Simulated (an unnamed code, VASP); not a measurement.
## One calculation of Fe3Ge, two programs

```xyz
4
Lattice="0.0000 2.8169 2.8169 2.8169 0.0000 2.8169 2.8169 2.8169 0.0000" Properties=species:S:1:pos:R:3 pbc="T T T"
Ge    0.0000    0.0000    0.0000
Fe    4.2253    4.2253    4.2253
Fe    1.4084    1.4084    1.4084
Fe    2.8169    2.8169    2.8169
```

Alike in both runs: task single point; functional PBEsol; k mesh 8 × 8 × 8; occupations fermi-dirac, width 0.05 eV; collinear spin.

|  | VASP | unnamed code |
| --- | --- | --- |
| version | VASP 6.6.1 | unnamed code |
| potentials or method | VASP PAW PBE potentials, release 64 (Ge_d, Fe_sv) | unnamed-code PAW |
| plane-wave cutoff (eV) | 600 | 420 |
| valence electrons in the cell | 62 | 62 |

```csv
,VASP,unnamed code,unnamed code less VASP
gap on the k mesh at the Fermi level (eV),none,none,-
pressure (GPa),-3.0,-0.4,+2.55
net moment per atom (μB),1.26,1.26,-0.001
size of the moment on the site where the two differ most (μB),2.47,2.53,+0.056
```

VASP's potentials were made for PBE, not for PBEsol. Site moments also hang on the region over which each program counts them. A gap of «none» marks a metal or a gap that the smearing closes. With one functional, cell and mesh, what is left measures potentials, basis and numerics.

Cost of the runs:

- unnamed code: 7.1 s of wall time on 1 thread of an Intel Xeon at 2.3 GHz, started by `dft run input.yaml --threads 1 --pin off --max-ram 3584MiB --backend cpu --events-out ev --progress --plain --runs-dir out`.

Each run was timed once on a shared host, so it is rough. A time includes anything else that the run computed. The unnamed code was a development build. These times show the scale of the cost.
